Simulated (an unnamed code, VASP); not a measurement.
## One calculation of ZrS, two programs

The input POSCAR:

```
ZrS
1.0
    0.0000000000      2.6124645028      2.6124645028
    2.6124645028      0.0000000000      2.6124645028
    2.6124645028      2.6124645028      0.0000000000
Zr S
1 1
Direct
    0.0000000000      0.0000000000      0.0000000000
    0.5000000000      0.5000000000      0.5000000000
```

INCAR.step1

```
PREC = Accurate
ENCUT = 520
ISMEAR = 0
SIGMA = 0.1
LREAL = False
LASPH = True
NELM = 60
NBANDS = 16
GGA = PE
ALGO = Normal
EDIFF = 1E-4
LWAVE = True
LCHARG = False
```

INCAR.step2

```
PREC = Accurate
ENCUT = 520
EDIFF = 1E-7
ISMEAR = 0
SIGMA = 0.1
LREAL = False
LASPH = True
NELM = 60
ALGO = Normal
ISIF = 2
LWAVE = False
LCHARG = True
METAGGA = R2SCAN
LMIXTAU = True
LELF = True
LVHAR = True
NBANDS = 16
ISTART = 1
```

File KPOINTS:

```
Automatic mesh
0
Gamma
  14 14 14
```

Input for the unnamed code:

```yaml
crystal:
  lattice:
    - [0.0, 2.6124645037, 2.6124645037]
    - [2.6124645037, 0.0, 2.6124645037]
    - [2.6124645037, 2.6124645037, 0.0]
  atoms:
    - { symbol: Zr, position: [0.0, 0.0, 0.0] }
    - { symbol: S, position: [0.5, 0.5, 0.5] }
basis:
  ecutwfc: 500
kpoints:
  mp_grid: { grid: [14, 14, 14] }
  band_path:
    path:
      - [[0.0, 0.0, 0.0], [0.5, 0.0, 0.5], [0.625, 0.25, 0.625]]
      - [[0.375, 0.375, 0.75], [0.0, 0.0, 0.0], [0.5, 0.5, 0.5], [0.5, 0.25, 0.75], [0.5, 0.0, 0.5]]
    npoints: 14
hamiltonian:
  xc: r2scan
scf:
  occupations: { method: gaussian, width: 0.1 }
  n_extra_bands: 6
output:
  forces: true
  stress: true
  eigenvalues: true
  populations: true
  dos: { projected: true, de: 0.02, nscf_kmesh: { grid: [21, 21, 21] } }
  bader: true
```

Alike in both runs: task single point; functional r2SCAN; k mesh 14 × 14 × 14; occupations gaussian, width 0.1 eV; no spin polarisation.

|  | VASP | unnamed code |
| --- | --- | --- |
| version | VASP 6.6.1 | unnamed code |
| potentials or method | VASP PAW PBE potentials, release 64 (Zr_sv, S), cutoff 520 eV | scalar-relativistic, plane waves, PAW |
| valence electrons in the cell | 18 | 18 |

```tsv
	VASP	unnamed code	unnamed code less VASP
gap on the k mesh at the Fermi level (eV)	none	none	-
pressure (GPa)	0.0	0.0	+0.01
```

VASP's potentials were made for PBE, not for r2SCAN. A gap of «none» marks a metal or a gap that the smearing closes.

How long it took:

- unnamed code: 18 s of wall time on 1 thread of an Intel Xeon Platinum 8559C (Emerald Rapids), started by `dft run input.yaml --threads 1 --pin off --max-ram 2560MiB --backend cpu --events-out ev --progress --plain --runs-dir out`.

Each run was timed once on a shared host, so it is rough. A run may also have computed things that aren't shown. The unnamed code was a development build. These times show the scale of the cost.
